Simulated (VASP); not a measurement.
Set up this calculation in VASP 6.6.1, as the native input.

```
Task                   : single point
Functional             : PBE
Potentials or basis    : VASP PAW PBE potentials, release 64 (C_h, O_h)
Cutoff                 : 1340 eV
k mesh                 : 8 × 8 × 8
Occupations            : gaussian, width 0.02 eV
Spin                   : no spin polarisation
Dipole correction      : no
Further INCAR settings : ALGO = Normal; EDIFF = 1e-06; NBANDS = 25
```

The structure of CO2 lies in POSCAR:

```
CO2
1.0
   -2.0329629097      2.0329629097      3.0152114812
    2.0329629097     -2.0329629097      3.0152114812
    2.0329629097      2.0329629097     -3.0152114812
C O
2 4
Direct
    0.0000000000      0.0000000000      0.0000000000
    0.7500000000      0.2500000000      0.5000000000
    0.3750000000      0.2795005369      0.4045005369
    0.7204994631      0.1250000000      0.0954994631
    0.8750000000      0.9704994631      0.5954994631
    0.0295005369      0.6250000000      0.9045005369
```

The input as run:

INCAR

```
SYSTEM = CO2
ALGO     = Normal         ! electronic algorithm
EDIFF    = 1E-6           ! SCF threshold, eV
ENCUT    = 1340           ! plane-wave cutoff, eV
GGA      = PE             ! functional
GGA_COMPAT= .False.      
ISIF     = 2              ! what is computed and relaxed
ISMEAR   = 0              ! smearing method
LASPH    = .True.         ! aspherical terms in the spheres
LCHARG   = .True.         ! write CHGCAR
LELF     = .True.         ! ELF
LREAL    = .False.        ! projectors in reciprocal space
LVHAR    = .True.       
LWAVE    = .False.        ! write WAVECAR
NBANDS   = 25             ! bands
NELM     = 120            ! most SCF steps
PREC     = Accurate       ! precision mode
SIGMA    = 0.02           ! smearing width, eV
```

KPOINTS

```
k-points
0
Gamma
  8 8 8
  0 0 0
```

Potentials or basis: VASP PAW PBE potentials, release 64 (C_h, O_h).

Launch:

```bash
$ cat potpaw_PBE.64/C_h/POTCAR potpaw_PBE.64/O_h/POTCAR > POTCAR
$ mpirun -np 1 vasp_std > vasp.out
```

Results of the run:

```yaml
Pressure: -7.6 GPa
Band_gap_on_the_k_mesh: 7.54 eV (least direct gap 7.91 eV)
```

Caveat: the cell stands under tension.

Wall time 2.2 min on 1 thread of Intel(R) Xeon(R) 6975P-C (Granite Rapids) (shared host), peak memory 0.48 GiB.
